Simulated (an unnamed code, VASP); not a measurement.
# Ba: VASP beside the unnamed code

```xyz
2
Lattice="3.5396 0.0000 0.0000 -1.7698 3.0654 0.0000 0.0000 0.0000 5.7807" Properties=species:S:1:pos:R:3 pbc="T T T"
Ba    0.0000    2.0436    1.4452
Ba    1.7698    1.0218    4.3355
```

Alike in both runs: task relaxation of cell and atoms; functional PBEsol; k mesh 6 × 6 × 4; occupations gaussian, width 0.1 eV; no spin polarisation.

|  | VASP | unnamed code |
| --- | --- | --- |
| version | VASP 6.6.1 | unnamed code |
| potentials or method | VASP PAW PBE potentials, release 64 (Ba_sv), cutoff 600 eV | scalar-relativistic, plane waves, PAW |
| valence electrons in the cell | 20 | 20 |

|  | VASP | unnamed code | unnamed code less VASP |
| --- | --- | --- | --- |
| gap on the k mesh at the Fermi level, each at its own relaxed structure (eV) | none | none | - |
| relaxed volume (Å³/atom) | 59.12 | 57.72 | -1.396 |
| relaxed cell length with the largest relative difference (Å) | 4.364 | 4.324 | -0.0403 |

VASP's potentials were made for PBE, not for PBEsol. A gap of «none» marks a metal or a gap that the smearing closes.

Spin-orbit coupling is off throughout. Noted on VASP's run: the volume moved by over 15 %.

Run times:

- unnamed code: 18 s of wall time on 1 thread of an AMD EPYC 7R43 (Zen 3), started by `dft run input.yaml --threads 1 --pin off --max-ram 2560MiB --backend cpu --events-out ev --progress --plain --runs-dir out`.

Each run was timed once on a shared host, so it is rough. The unnamed code's time covers its whole relaxation, of 9 steps. The unnamed code was a development build.
